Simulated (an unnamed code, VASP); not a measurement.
**TePt: VASP beside the unnamed code**

```
Pt Te
1.0
     1.99469    1.15163    6.70515
    -1.99469    1.15163    6.70515
     0.00000   -2.30327    6.70515
Pt Te
2 2
Direct
  0.12967 0.12967 0.12967
  0.87033 0.87033 0.87033
  0.40200 0.40200 0.40200
  0.59800 0.59800 0.59800
```

Alike in both runs: task single point; functional PBEsol; k mesh 8 × 8 × 8; occupations fermi-dirac, width 0.05 eV; no spin polarisation.

|  | VASP | unnamed code |
| --- | --- | --- |
| version | VASP 6.6.1 | unnamed code |
| potentials or method | VASP PAW PBE potentials, release 64 (Pt, Te) | unnamed-code PAW |
| plane-wave cutoff (eV) | 520 | 420 |
| valence electrons in the cell | 32 | 68 |

|  | VASP | unnamed code | unnamed code less VASP |
| --- | --- | --- | --- |
| gap on the k mesh at the Fermi level (eV) | none | none | - |
| pressure (GPa) | -2.9 | -2.8 | +0.16 |
| traceless stress, the component that is largest in VASP (GPa) | 0.26 | 0.24 | -0.023 |
| rms of the force components (eV/Å) | 0.098 | 0.095 | -0.0027 |

VASP's potentials were made for PBE, not for PBEsol. Atom by atom the forces differ by 0.004 eV/Å (rms over components). A gap of «none» marks a metal or a gap that the smearing closes. VASP's potentials hold 32 valence electrons a cell and the unnamed code's 68, so a difference there can come from the potentials and not from the codes.

Neither program's run includes spin-orbit coupling.

Run times:

- unnamed code: 6.8 s of wall time on 1 thread of an Intel Xeon at 2.3 GHz, started by `dft run input.yaml --threads 1 --pin off --max-ram 3584MiB --backend cpu --events-out ev --progress --plain --runs-dir out`.

Each run was timed once on a host shared with other jobs, which can slow it. A time includes anything else that the run computed. The unnamed code was a development build.
